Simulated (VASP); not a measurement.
Input of a VASP 6.6.1 run:

File INCAR:

```
PREC = Accurate
ENCUT = 500
EDIFF = 1E-6
ISMEAR = 0
SIGMA = 0.2
LREAL = False
LASPH = True
NELM = 120
ALGO = Normal
ISIF = 2
LWAVE = False
LCHARG = False
GGA = PE
NBANDS = 62
GGA_COMPAT = False
```

The input KPOINTS:

```
regular mesh
0
Gamma
  6 6 1
```

POSCAR

```
Nb3MoS8
1.0
    3.3077808899     -0.0006523723      0.0106679294
   -1.6544218282      2.8650112790     -0.0038770022
    0.0892451029      0.0144201815     27.5066927510
Nb Mo S
3 1 8
Direct
    0.6565351114      0.3263695909     -0.0010417763
    0.3552317939      0.6755651458      0.2506450948
    0.3125632255      0.6437605590      0.7514432475
    0.6756694687      0.3542635812      0.4989473062
    0.6917150997      0.3427166013      0.1934175551
    0.6490700749      0.3110433962      0.6941365242
    0.3200986189      0.6590537843      0.0562501869
    0.3393049917      0.6871048901      0.5543166850
    0.6849910015      0.3417272838      0.3079528061
    0.6423049432      0.3098864501      0.8086809559
    0.3265867236      0.6602185014      0.9416621756
    0.3459289471      0.6882902159      0.4435892391
```

Potentials or basis: VASP PAW PBE potentials, release 64 (Nb_sv, Mo_sv, S).

Launch:

```sh
$ cat potpaw_PBE.64/Nb_sv/POTCAR potpaw_PBE.64/Mo_sv/POTCAR potpaw_PBE.64/S/POTCAR > POTCAR
$ mpirun -np 1 vasp_std > vasp.out
```

(1) Predict the pressure.

(2) Estimate the largest force.

(3) What does it give for the band gap on the k mesh?

Answers

(1) -0.2 GPa.

(2) 0.038 eV/Å.

(3) zero (an odd number of electrons rules out a gap without spin polarisation).

Caveat: the k points lie up to 0.37 Å⁻¹ apart, too coarse for converged energies and pressures of a metal; an odd number of electrons without spin polarisation forces a metal; a magnetic or distorted state may lie lower.

Time and hardware: the PBE single point behind this (12 atoms in its input) took 12 min (wall time) on one MPI rank of virtual AMD Turin. The host was shared, so the time is rough.
